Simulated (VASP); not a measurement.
# Eu (Im-3m) in VASP: single point with PBE

Aim: the single point of Eu with PBE.

Everything below comes from runs of VASP 6.6.1. Logs are shortened: lines on timing, memory, paths and dates and some standing lists are left out, and cuts for length are marked.

## (1) The cell of the first run

Symmetry: Im-3m, No. 229, cubic system. The conventional cell has a = 4.395 Å, b = 4.395 Å, c = 4.395 Å, α = 90.00°, β = 90.00°, γ = 90.00°. Eu (site symmetry m-3m) has 14 Eu at 3.81 to 4.39 Å within 5.0 Å.

## (2) Single point, PBE, collinear spin, ferromagnetic start (42.44 Å³/atom)

INCAR

```
ALGO = Normal
EDIFF = 1E-6
ENCUT = 600
GGA = PE
GGA_COMPAT = F
ISIF = 2
ISMEAR = 0
ISPIN = 2
LASPH = T
LCHARG = T
LELF = T
LMAXMIX = 6
LORBIT = 11
LREAL = F
LVHAR = T
LWAVE = F
MAGMOM = 7.86
NBANDS = 18
NELM = 200
PREC = Accurate
SIGMA = 0.05
```

KPOINTS

```
k-points
0
Gamma
  6 6 6
```

POSCAR

```
Eu
1.0
   -2.1973162001      2.1973162001      2.1973162001
    2.1973162001     -2.1973162001      2.1973162001
    2.1973162001      2.1973162001     -2.1973162001
Eu
1
Direct
    0.0000000000      0.0000000000      0.0000000000
```

Potentials or basis: VASP PAW PBE potentials, release 64 (Eu).

Launch:

```
> cat potpaw_PBE.64/Eu/POTCAR > POTCAR
> mpirun -np 1 vasp_std > vasp.out
```

OUTCAR:

```text
EDIFF = 1E-6
   ENCUT = 600
   GGA = PE
   ISIF = 2
   ISMEAR = 0
   ISPIN = 2
   LASPH = T
   LORBIT = 11
   LREAL = F
   NELM = 200
   PREC = Accurate

 ion  position               nearest neighbor table
   1  0.000  0.000  0.000-

  LATTYP: Found a body centered cubic cell.
 ALAT       =     4.3946324002

  Lattice vectors:

 A1 = (  -2.1973162001,   2.1973162001,   2.1973162001)
 A2 = (   2.1973162001,  -2.1973162001,   2.1973162001)
 A3 = (   2.1973162001,   2.1973162001,  -2.1973162001)

Analysis of symmetry for initial positions (statically):
=====================================================================
 Subroutine PRICEL returns:
 Original cell was already a primitive cell.

 Routine SETGRP: Setting up the symmetry group for a
 body centered cubic supercell.

 Subroutine GETGRP returns: Found 48 space group operations
 (whereof 48 operations were pure point group operations)
 out of a pool of 48 trial point group operations.

The static configuration has the point symmetry O_h .

Analysis of symmetry for dynamics (positions and initial velocities):
=====================================================================
 Subroutine PRICEL returns:
 Original cell was already a primitive cell.

 Routine SETGRP: Setting up the symmetry group for a
 body centered cubic supercell.

 Subroutine GETGRP returns: Found 48 space group operations
 (whereof 48 operations were pure point group operations)
 out of a pool of 48 trial point group operations.

The dynamic configuration has the point symmetry O_h .

Analysis of structural, dynamic, and magnetic symmetry:
=====================================================================
 Subroutine PRICEL returns:
 Original cell was already a primitive cell.

 Routine SETGRP: Setting up the symmetry group for a
 body centered cubic supercell.

 Subroutine GETGRP returns: Found 48 space group operations
 (whereof 48 operations were pure point group operations)
 out of a pool of 48 trial point group operations.

The overall configuration has the point symmetry O_h .

 Subroutine INISYM returns: Found 48 space group operations
 (whereof 48 operations are pure point group operations),
 and found     1 'primitive' translations

----------------------------------------------------------------------------------------

                                     Primitive cell

  volume of cell :      42.4363

  direct lattice vectors                    reciprocal lattice vectors
    -2.197316200  2.197316200  2.197316200     0.000000000  0.227550318  0.227550318
     2.197316200 -2.197316200  2.197316200     0.227550318  0.000000000  0.227550318
     2.197316200  2.197316200 -2.197316200     0.227550318  0.227550318  0.000000000

  length of vectors
     3.805863299  3.805863299  3.805863299     0.321804746  0.321804746  0.321804746

  position of ions in fractional coordinates (direct lattice)
     0.000000000  0.000000000  0.000000000

  ion indices of the primitive-cell ions
   primitive index   ion index
                 1           1

----------------------------------------------------------------------------------------

 KPOINTS: k-points

Automatic generation of k-mesh.
 Grid dimensions read from file:
 generate k-points for:    6    6    6

 Generating k-lattice:

  Cartesian coordinates                     Fractional coordinates (reciprocal lattice)
     0.000000000  0.037925053  0.037925053     0.166666667  0.000000000  0.000000000
     0.037925053  0.000000000  0.037925053     0.000000000  0.166666667  0.000000000
     0.037925053  0.037925053  0.000000000     0.000000000  0.000000000  0.166666667

  Length of vectors
     0.053634124  0.053634124  0.053634124

  Shift w.r.t. Gamma in fractional coordinates (k-lattice)
     0.000000000  0.000000000  0.000000000

 Subroutine IBZKPT returns following result:
 ===========================================

 Found     16 irreducible k-points:

 Following reciprocal coordinates:
            Coordinates               Weight
  0.000000  0.000000  0.000000      1.000000
  0.166667  0.000000  0.000000     12.000000
  0.333333  0.000000  0.000000     12.000000
  0.500000  0.000000  0.000000      6.000000
  0.166667  0.166667  0.000000     24.000000
  0.333333  0.166667 -0.000000     48.000000
[... 8 lines left out ...]
  0.500000  0.500000  0.333333     12.000000
  0.500000  0.500000  0.500000      1.000000
   k-points           NKPTS =     16   k-points in BZ     NKDIM =     16   number of bands    NBANDS=     18
   number of dos      NEDOS =    301   number of ions     NIONS =      1
   total plane-waves  NPLWV =  27000
   dimension x,y,z NGX =    30 NGY =   30 NGZ =   30
   dimension x,y,z NGXF=    60 NGYF=   60 NGZF=   60
   ions per type =               1
   NGX,Y,Z   is equivalent  to a cutoff of  13.10, 13.10, 13.10 a.u.
   NGXF,Y,Z  is equivalent  to a cutoff of  26.21, 26.21, 26.21 a.u.
 SYSTEM =  unknown system
   PREC   = accura    normal or accurate (medium, high low for compatibility)
   ISTART =      0    job   : 0-new  1-cont  2-samecut
   ICHARG =      2    charge: 1-file 2-atom 10-const
   ISPIN  =      2    spin polarized calculation?
   LNONCOLLINEAR =      F non collinear calculations
   LSORBIT =      F    spin-orbit coupling
   LASPH  =      T    aspherical Exc in radial PAW
   ENCUT  =  600.0 eV  44.10 Ry    6.64 a.u.   7.60  7.60  7.60*2*pi/ulx,y,z
   NELM   =    200;   NELMIN=  2; NELMDL= -5     # of ELM steps
   EDIFF  = 0.1E-05   stopping-criterion for ELM
   LREAL  =      F    real-space projection
   EDIFFG = 0.1E-04   stopping-criterion for IOM
   NSW    =      0    number of steps for IOM
   IBRION =     -1    ionic relax: 0-MD 1-quasi-New 2-CG
   NFREE  =      0    steps in history (QN), initial steepest desc. (CG)
   ISIF   =      2    stress and relaxation
   ISYM   =      2    0-nonsym 1-usesym 2-fastsym
   POTIM  = 0.5000    time-step for ionic-motion
   TEBEG  =    0.0;   TEEND  =   0.0 temperature during run
   PSTRESS=    0.0 pullay stress
   NELECT =      17.0000    total number of electrons
   NUPDOWN=      -1.0000    fix difference up-down
   EMIN   =  10.00;   EMAX   =-10.00  energy-range for DOS
   EFERMI =   0.00;   METHOD = LEGACY
   ISMEAR =     0;   SIGMA  =   0.05  broadening in eV -4-tet -1-fermi 0-gaus
   EFERMI_NEDOS =   21; number of points for ismear=-14 and -15
   IALGO  =     38    algorithm
   IMIX   =      4    mixing-type and parameters
     AMIX     =   0.40;   BMIX     =  1.00
     AMIX_MAG =   1.60;   BMIX_MAG =  1.00
  volume/ion in A,a.u.               =      42.44       286.37
  Fermi-wavevector in a.u.,A,eV,Ry     =   1.206828  2.280574 19.815973  1.456433
  Thomas-Fermi vector in A             =   2.342483
   LORBIT       =     11    0 simple, 1 ext, 2 COOP (PROOUT), +10 PAW based schemes
   GGA     = PE    functional components
   LHFCALC =     F    Hartree Fock is set to
   AEXX    =    0.0000 exact exchange contribution
   IVDW    =     0    specifies the selected vdW correction
   LEPSILON=     F    determine dielectric tensor
   LRPA    =     F    only Hartree local field effects (RPA)
 spin polarized calculation
 Gauss-broadening in eV      SIGMA  =   0.05
  energy-cutoff  :      600.00
  volume of cell :       42.44
 maximum number of plane-waves:      1464
   NGX = 15   NGY = 15   NGZ = 15

 number of electron      17.0000003 magnetization       7.4939265

 Free energy of the ion-electron system (eV)
  ---------------------------------------------------
  ext. energy  EPLUGINS =         0.00000000
  ---------------------------------------------------
  free energy    TOTEN  =       -11.43943292 eV

  energy without entropy =      -11.43695285  energy(sigma->0) =      -11.43819289

 E-fermi :   2.1294     XC(G=0):  -8.7763

 val. band max:        2.1178456138   @ k =   0.3333   0.3333   0.0000
 cond. band min:       2.1584425112   @ k =   0.3333   0.1667   0.1667
 fundamental gap:      0.0405968974
 Fermi energy:         2.1294229274

 spin component 1

 k-point     1 :       0.0000    0.0000    0.0000
  band No.  band energies     occupation
      1     -39.5577      1.00000
      2     -18.1270      1.00000
      3     -18.1270      1.00000
      4     -18.1270      1.00000
      5      -2.3695      1.00000
      6       1.5746      1.00000
[... 10 lines left out ...]
     17       5.5467      0.00000
     18      11.4172      0.00000

 k-point     2 :       0.1667    0.0000    0.0000
  band No.  band energies     occupation
      1     -39.5493      1.00000
      2     -18.2402      1.00000
      3     -18.1630      1.00000
      4     -18.1274      1.00000
      5      -1.7569      1.00000
      6       1.5667      1.00000
[... 10 lines left out ...]
     17       5.5953      0.00000
     18      11.7848      0.00000

 k-point     3 :       0.3333    0.0000    0.0000
  band No.  band energies     occupation
      1     -39.5324      1.00000
      2     -18.4569      1.00000
      3     -18.2338      1.00000
      4     -18.1283      1.00000
      5      -0.3758      1.00000
      6       1.5686      1.00000
[... 10 lines left out ...]
     17       6.3042      0.00000
     18      10.4311      0.00000

 k-point     4 :       0.5000    0.0000    0.0000
  band No.  band energies     occupation
      1     -39.5239      1.00000
      2     -18.5609      1.00000
      3     -18.2687      1.00000
      4     -18.1288      1.00000
      5       0.2887      1.00000
      6       1.5681      1.00000
[... 206 lines left out ...]
      3     -18.3531      1.00000
      4     -18.3531      1.00000
      5       0.9368      1.00000
      6       1.2984      1.00000
[... 10 lines left out ...]
     17       6.2158      0.00000
     18      11.2095      0.00000

 k-point    15 :       0.5000    0.5000    0.3333
  band No.  band energies     occupation
      1     -39.5047      1.00000
      2     -18.4647      1.00000
      3     -18.3919      1.00000
      4     -18.3587      1.00000
      5       1.1015      1.00000
      6       1.1887      1.00000
[... 10 lines left out ...]
     17       7.4426      0.00000
     18       8.4932      0.00000

 k-point    16 :       0.5000    0.5000    0.5000
  band No.  band energies     occupation
      1     -39.4983      1.00000
      2     -18.4321      1.00000
      3     -18.4321      1.00000
      4     -18.4321      1.00000
      5       0.8929      1.00000
      6       0.8929      1.00000
[... 10 lines left out ...]
     17       7.3111      0.00000
     18       7.3111      0.00000
 Fermi energy:         2.1294229274

 spin component 2

 k-point     1 :       0.0000    0.0000    0.0000
  band No.  band energies     occupation
      1     -36.4007      1.00000
      2     -15.7601      1.00000
      3     -15.7601      1.00000
      4     -15.7601      1.00000
      5      -1.4152      1.00000
      6       4.9198      0.00000
[... 10 lines left out ...]
     17       6.8011      0.00000
     18      12.6946      0.00000

 k-point     2 :       0.1667    0.0000    0.0000
  band No.  band energies     occupation
      1     -36.3898      1.00000
      2     -15.9028      1.00000
      3     -15.8045      1.00000
      4     -15.7609      1.00000
      5      -0.7774      1.00000
      6       4.4043      0.00000
[... 10 lines left out ...]
     17       7.0677      0.00000
     18      13.0693      0.00000

 k-point     3 :       0.3333    0.0000    0.0000
  band No.  band energies     occupation
      1     -36.3679      1.00000
      2     -16.1723      1.00000
      3     -15.8915      1.00000
      4     -15.7624      1.00000
      5       0.6179      1.00000
      6       3.6023      0.00000
[... 10 lines left out ...]
     17       7.7962      0.00000
     18      11.7801      0.00000

 k-point     4 :       0.5000    0.0000    0.0000
  band No.  band energies     occupation
      1     -36.3569      1.00000
      2     -16.3002      1.00000
      3     -15.9342      1.00000
      4     -15.7632      1.00000
      5       1.2372      1.00000
      6       3.4454      0.00000
[... 207 lines left out ...]
      4     -16.0390      1.00000
      5       1.9798      0.99999
      6       2.6023      0.00000
[... 10 lines left out ...]
     17       7.7302      0.00000
     18      12.5164      0.00000

 k-point    15 :       0.5000    0.5000    0.3333
  band No.  band energies     occupation
      1     -36.3322      1.00000
      2     -16.1779      1.00000
      3     -16.0868      1.00000
      4     -16.0466      1.00000
      5       2.1682      0.13612
      6       2.2560      0.00017
[... 10 lines left out ...]
     17       8.7933      0.00000
     18       9.8564      0.00000

 k-point    16 :       0.5000    0.5000    0.5000
  band No.  band energies     occupation
      1     -36.3241      1.00000
      2     -16.1362      1.00000
      3     -16.1362      1.00000
      4     -16.1362      1.00000
      5       1.8854      1.00000
      6       1.8854      1.00000
[... 10 lines left out ...]
     17       8.6427      0.00000
     18       8.6427      0.00000

------------------------ aborting loop because EDIFF is reached ----------------------------------------

  FORCE on cell =-STRESS in cart. coord.  units (eV):
  Direction    XX          YY          ZZ          XY          YZ          ZX
  --------------------------------------------------------------------------------------
  -------------------------------------------------------------------------------------
  Total       -0.0225969     -0.0225969     -0.0225969     -0.0000000      0.0000000      0.0000000
  in kB       -0.8531423     -0.8531423     -0.8531423     -0.0000000      0.0000000      0.0000000
  external PRESSURE =      -0.8531423 kB  Pullay stress =       0.0000000 kB

 VOLUME and BASIS-vectors are now :
 -----------------------------------------------------------------------------
  energy-cutoff  :      600.00
  volume of cell :       42.44
      direct lattice vectors                 reciprocal lattice vectors
    -2.197316200  2.197316200  2.197316200     0.000000000  0.227550318  0.227550318
     2.197316200 -2.197316200  2.197316200     0.227550318  0.000000000  0.227550318
     2.197316200  2.197316200 -2.197316200     0.227550318  0.227550318  0.000000000

 POSITION                                       TOTAL-FORCE (eV/Angst)
 -----------------------------------------------------------------------------------
      0.00000      0.00000      0.00000        -0.000000     -0.000000      0.000000
 -----------------------------------------------------------------------------------
    total drift:                               -0.000000     -0.000000      0.000000

  FREE ENERGIE OF THE ION-ELECTRON SYSTEM (eV)
  ---------------------------------------------------
  free  energy   TOTEN  =       -11.4394329229 eV

  energy  without entropy=      -11.4369528547  energy(sigma->0) =      -11.43819289

 total charge

# of ion       s       p       d       f       tot
--------------------------------------------------
    1        2.083   5.710   0.296   6.650  14.739

 magnetization (x)

# of ion       s       p       d       f       tot
--------------------------------------------------
    1       -0.003  -0.087   0.171   6.648   6.729
```

It took 59 s on 1 thread of Intel Xeon (Emerald Rapids), shared host; peak memory 0.21 GiB.

What came out:

| Property | Result |
| --- | --- |
| Free energy | -11.4394 eV |
| Pressure | -0.1 GPa |
| Net moment | 7.49 μB per cell |
| Site moments | Eu +6.73 μB |
| Valence electrons inside the program's atomic spheres | Eu 14.74 |

Caveat: spin-orbit coupling is left out, which moves the levels of the heavy elements; semilocal functionals describe open f shells poorly, which spoils levels, moments and volumes. The state reached can hang on the start; a lower one may exist.
